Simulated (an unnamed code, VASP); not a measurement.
**One calculation of BN, two programs**

```xyz
32
Lattice="10.0400 0.0000 0.0000 -5.0200 8.6949 0.0000 0.0000 0.0000 11.0000" Properties=species:S:1:pos:R:3 pbc="T T T"
B     0.0000    0.0000    1.0000
B    -1.2550    2.1737    1.0000
B    -2.5100    4.3474    1.0000
B    -3.7650    6.5212    1.0000
B     2.5100    0.0000    1.0000
B     1.2550    2.1737    1.0000
B     0.0000    4.3474    1.0000
B    -1.2550    6.5212    1.0000
B     5.0200    0.0000    1.0000
B     3.7650    2.1737    1.0000
B     2.5100    4.3474    1.0000
B     1.2550    6.5212    1.0000
B     7.5300    0.0000    1.0000
B     6.2750    2.1737    1.0000
B     5.0200    4.3474    1.0000
B     3.7650    6.5212    1.0000
N     1.2550    0.7246    1.0000
N     0.0000    2.8983    1.0000
N    -1.2550    5.0720    1.0000
N    -2.5100    7.2457    1.0000
N     3.7650    0.7246    1.0000
N     2.5100    2.8983    1.0000
N     1.2550    5.0720    1.0000
N     0.0000    7.2457    1.0000
N     6.2750    0.7246    1.0000
N     5.0200    2.8983    1.0000
N     3.7650    5.0720    1.0000
N     2.5100    7.2457    1.0000
N     8.7850    0.7246    1.0000
N     7.5300    2.8983    1.0000
N     6.2750    5.0720    1.0000
N     5.0200    7.2457    1.0000
```

Alike in both runs: task relaxation of the atoms; functional PBE; k mesh 1 × 1 × 1; occupations fermi-dirac, width 0.05 eV; no spin polarisation.

|  | VASP | unnamed code |
| --- | --- | --- |
| version | VASP 6.6.1 | unnamed code |
| potentials or method | VASP PAW PBE potentials, release 64 (B, N), cutoff 520 eV | scalar-relativistic, plane waves, PAW |
| valence electrons in the cell | 128 | 128 |

|  | VASP | unnamed code | unnamed code less VASP |
| --- | --- | --- | --- |
| gap on the k mesh at the Fermi level, each at its own relaxed structure (eV) | 5.51 | 5.51 | -0.001 |

The unnamed code's warnings: xc potential rough in thin density.

Noted on VASP's run: the relaxation stopped at its first step, so nothing moved.

Run times:

|  | VASP | unnamed code |
| --- | --- | --- |
| wall time | not given | 11 s |
| run on | 1 core | 1 thread |
| processor | Intel Xeon 6975P-C (Granite Rapids) | Arm Neoverse V1 |
| launch command | `mpirun -np 1 vasp_gam > vasp.out` | `dft run input.yaml --threads 1 --pin off --max-ram 3072MiB --backend cpu --events-out ev --progress --plain --runs-dir out` |

Each time is that of a single run on a shared host, so it is rough. The unnamed code's time covers its whole relaxation. The unnamed code was a development build. These times show the scale of the cost.
